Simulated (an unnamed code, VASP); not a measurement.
Two plane-wave programs on Be3ZnTe4

Contents of INCAR:

```
ALGO = Normal ; EDIFF = 1E-6
EDIFFG = -0.01 ; ENCUT = 600
GGA = PE ; IBRION = 2
ISIF = 3 ; ISMEAR = 0
LASPH = True ; LCHARG = False
LREAL = False ; LWAVE = False
NELM = 100 ; NSW = 100
PREC = Accurate ; SIGMA = 0.02
```

The input KPOINTS:

```
k-points
0
Gamma
  8 8 4
```

POSCAR

```
Be3ZnTe4
1.0
    4.1033895223      0.0000000000      0.0000000000
    0.0000000000      4.1033895223      0.0000000000
    0.0000000000      0.0000000000     11.5841540819
Be Zn Te
3 1 4
Direct
    0.0000000000      0.0000000000      0.0000000000
    0.5000000000      0.5000000000      0.2394759245
    0.5000000000      0.5000000000      0.7605240755
    0.0000000000      0.0000000000      0.5000000000
    0.5000000000      0.0000000000      0.1196713508
    0.0000000000      0.5000000000      0.3573174669
    0.5000000000      0.0000000000      0.6426825331
    0.0000000000      0.5000000000      0.8803286492
```

Input for the unnamed code:

```yaml
crystal:
  lattice:
    - [4.1033895223, 0.0, 0.0]
    - [0.0, 4.1033895223, 0.0]
    - [0.0, 0.0, 11.5841540819]
  atoms:
    - { symbol: Be, position: [0.0, 0.0, 0.0] }
    - { symbol: Be, position: [0.5, 0.5, 0.2394759245] }
    - { symbol: Be, position: [0.5, 0.5, 0.7605240755] }
    - { symbol: Zn, position: [0.0, 0.0, 0.5] }
    - { symbol: Te, position: [0.5, 0.0, 0.1196713508] }
    - { symbol: Te, position: [0.0, 0.5, 0.3573174669] }
    - { symbol: Te, position: [0.5, 0.0, 0.6426825331] }
    - { symbol: Te, position: [0.0, 0.5, 0.8803286492] }
basis:
  ecutwfc: 420
kpoints:
  mp_grid: { grid: [8, 8, 4] }
hamiltonian:
  xc: pbe
scf:
  occupations: { method: gaussian, width: 0.02 }
output:
  forces: true
  stress: true
  eigenvalues: true
relax:
  adjacent_minimum: "off"
  f_tol: 0.01
  max_steps: 80
  cell: { stress_tol: 0.05 }
```

Alike in both runs: task relaxation of cell and atoms; functional PBE; k mesh 8 × 8 × 4; occupations gaussian, width 0.02 eV; no spin polarisation.

```csv
,VASP,unnamed code
version,VASP 6.6.1,unnamed code
potentials or method,"VASP PAW PBE potentials, release 64 (Be, Zn, Te), cutoff 600 eV","scalar-relativistic, plane waves, PAW"
valence electrons in the cell,42,82
```

```tsv
	VASP	unnamed code	unnamed code less VASP
gap on the k mesh at the Fermi level, each at its own relaxed structure (eV)	1.95	1.96	+0.006
relaxed volume (Å³/atom)	24.38	24.31	-0.067
relaxed length of the cell vector where the two differ most (Å)	4.089	4.085	-0.0040
```

VASP's potentials hold 42 valence electrons a cell and the unnamed code's 82, so a difference there can come from the potentials and not from the codes.

Neither program's run includes spin-orbit coupling.

Run times:

- unnamed code: 103 s of wall time on 1 thread of an Intel Xeon 6975P-C (Granite Rapids), started by `dft run input.yaml --threads 1 --pin off --max-ram 2560MiB --backend cpu --events-out ev --progress --plain --runs-dir out`.

Each run was timed once on a host shared with other jobs, which can slow it. The unnamed code's time covers its whole relaxation, of 5 steps. The unnamed code was a development build. These times show the scale of the cost.
